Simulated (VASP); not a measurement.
Here is a VASP 6.6.1 calculation.

The input INCAR:

```
PREC = Accurate
ENCUT = 400
EDIFF = 1E-6
ISMEAR = 0
SIGMA = 0.05
LREAL = False
LASPH = True
NELM = 120
ALGO = Normal
ISIF = 2
LWAVE = False
LCHARG = False
LDIPOL = True
IDIPOL = 3
DIPOL = 0.5 0.5 0.389
GGA = PE
IVDW = 12
NBANDS = 35
GGA_COMPAT = False
NELMDL = -8
```

File KPOINTS:

```
regular mesh
0
Gamma
  9 9 1
```

File POSCAR:

```
MoS2
1.0
    3.1540344390      0.0000000000      0.0000000000
   -1.5770172195      2.7314739486      0.0000000000
    0.0000000000      0.0000000000     23.7698274688
Mo S
2 4
Direct
    0.0000000000      0.0000000000      0.2552587677
    1.0000000000      1.5000000000      0.5234522892
    0.3333333333      0.6666666667      0.3212018995
    0.3333333333      0.6666666667      0.1893156358
    0.6666666667      0.8333333333      0.5893954210
    0.6666666667      0.8333333333      0.4575091573
```

Potentials or basis: VASP PAW PBE potentials, release 64 (Mo_sv, S).

Run with:

```bash
$ cat potpaw_PBE.64/Mo_sv/POTCAR potpaw_PBE.64/S/POTCAR > POTCAR
$ mpirun -np 1 vasp_std > vasp.out
```

(1) What does it give for the dispersion energy per atom?

(2) Estimate the band gap on the k mesh.

(3) Estimate the largest force.

## Answers

(1) -0.365 eV.

(2) 1.44 eV (least direct gap 1.76 eV).

(3) 0.081 eV/Å.

Caveat: the cell differs from its parent crystal (layers slid over each other).

Timing: the PBE+D3(BJ) single point behind this (6 atoms in its input) took 6.4 min of wall time on one MPI rank of Intel Xeon 8259CL. The host was shared with other jobs, which can slow a run.
